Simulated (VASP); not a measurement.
Write the native input for VASP 6.6.1 that does the following.

```yaml
Task: single point
Functional: PBE
Dispersion: D3(BJ)
Potentials_or_basis: VASP PAW PBE potentials, release 64 (In_d, P)
Cutoff: 400 eV
k_mesh: 9 × 9 × 1
Occupations: gaussian, width 0.05 eV
Spin: no spin polarisation
Dipole_correction: yes
Further_INCAR_settings: ALGO = Normal; EDIFF = 1e-06; NBANDS = 26; NELMDL = -8
```

The structure of InP lies in POSCAR:

```
InP
1.0
    4.2027850595      0.0000000000      0.0000000000
   -2.1013925297      3.6397186282      0.0000000000
    0.0000000000      0.0000000000     18.5084735937
In P
2 2
Direct
    0.3333333333      0.6666666667      0.2703754457
    1.0000000000      0.0000000000      0.5126556518
    0.6666666667      0.3333333333      0.2431318810
    0.6666666667      0.3333333333      0.4854120871
```

This cell differs from its parent crystal: layers slid over each other.

These files were run (other wordings do the same):

INCAR

```
SYSTEM = InP
  PREC = Accurate
  ENCUT = 400
  EDIFF = 1E-6
  ISMEAR = 0
  SIGMA = 0.05
  LREAL = .FALSE.
  LASPH = .TRUE.
  NELM = 120
  ALGO = Normal
  ISIF = 2
  LWAVE = .FALSE.
  LCHARG = .TRUE.
  LDIPOL = .TRUE.
  IDIPOL = 3
  DIPOL = 0.5 0.5 0.378
  GGA = PE
  IVDW = 12
  LELF = .TRUE.
  LVHAR = .TRUE.
  LVACPOTAV = .TRUE.
  NBANDS = 26
  GGA_COMPAT = .FALSE.
  NELMDL = -8
```

KPOINTS

```
regular mesh
0
G
  9 9 1
  0 0 0
```

Potentials or basis: VASP PAW PBE potentials, release 64 (In_d, P).

Run with:

```sh
$ cat potpaw_PBE.64/In_d/POTCAR potpaw_PBE.64/P/POTCAR > POTCAR
$ mpirun -np 1 vasp_std > vasp.out
```

Results of the run:

| Property | Result |
| --- | --- |
| Largest force | 0.069 eV/Å |
| Band gap on the k mesh | 0.23 eV (least direct gap 0.47 eV) |
| Dispersion energy per atom | -0.172 eV |

Caveat: the cell differs from its parent crystal (layers slid over each other); semilocal functionals underestimate gaps, and a narrow one can read as zero; spin-orbit coupling is left out, which moves the levels of the heavy elements.

Wall time 93 s on 1 thread of Intel Xeon 8481C, on a shared host, peak memory 0.33 GiB.
